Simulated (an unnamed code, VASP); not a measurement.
P in VASP and in the unnamed code

INCAR

```
SYSTEM = P
PREC = Accurate
ENCUT = 600
EDIFF = 1E-7
ISMEAR = -1
SIGMA = 0.05
LREAL = .False.
LASPH = .True.
NELM = 100
ALGO = Normal
ISIF = 3
LWAVE = .False.
LCHARG = .False.
GGA = PE
IBRION = 2
NSW = 100
EDIFFG = -0.005
```

The input KPOINTS:

```
Automatic mesh
0
Gamma
  20 20 20
  0 0 0
```

The input POSCAR:

```
P
1.0
    0.0000000000      1.7717639764      1.7717639764
    1.7717639764      0.0000000000      1.7717639764
    1.7717639764      1.7717639764      0.0000000000
P
1
Direct
    0.0000000000      0.0000000000      0.0000000000
```

Input for the unnamed code:

```yaml
crystal:
  lattice:
    - [0.0, 1.7717639764, 1.7717639764]
    - [1.7717639764, 0.0, 1.7717639764]
    - [1.7717639764, 1.7717639764, 0.0]
  atoms:
    - { symbol: P, position: [0.0, 0.0, 0.0] }
kpoints:
  mp_grid: { grid: [20, 20, 20] }
scf:
  occupations: { method: fermi_dirac, width: 0.05 }
hamiltonian:
  xc: pbe
  pseudopotentials: { kind: paw }
output:
  forces: true
  stress: true
relax:
  f_tol: 0.005
  max_steps: 80
  cell: {}
```

Alike in both runs: task relaxation of cell and atoms; functional PBE; k mesh 20 × 20 × 20; occupations fermi-dirac, width 0.05 eV; no spin polarisation.

|  | VASP | unnamed code |
| --- | --- | --- |
| version | VASP 6.6.1 | unnamed code |
| potentials or method | VASP PAW PBE potentials, release 64 (P) | PAW with the unnamed code's default frozen-core files, scalar-relativistic |
| plane-wave cutoff (eV) | 600 | 420 |
| valence electrons in the cell | 5 | 5 |

|  | VASP | unnamed code | unnamed code less VASP |
| --- | --- | --- | --- |
| relaxed volume (Å³/atom) | 14.53 | 14.55 | +0.023 |
| relaxed cell length with the largest relative difference (Å) | 2.739 | 2.741 | +0.0014 |

Noted on VASP's run: the volume moved by over 15 %.
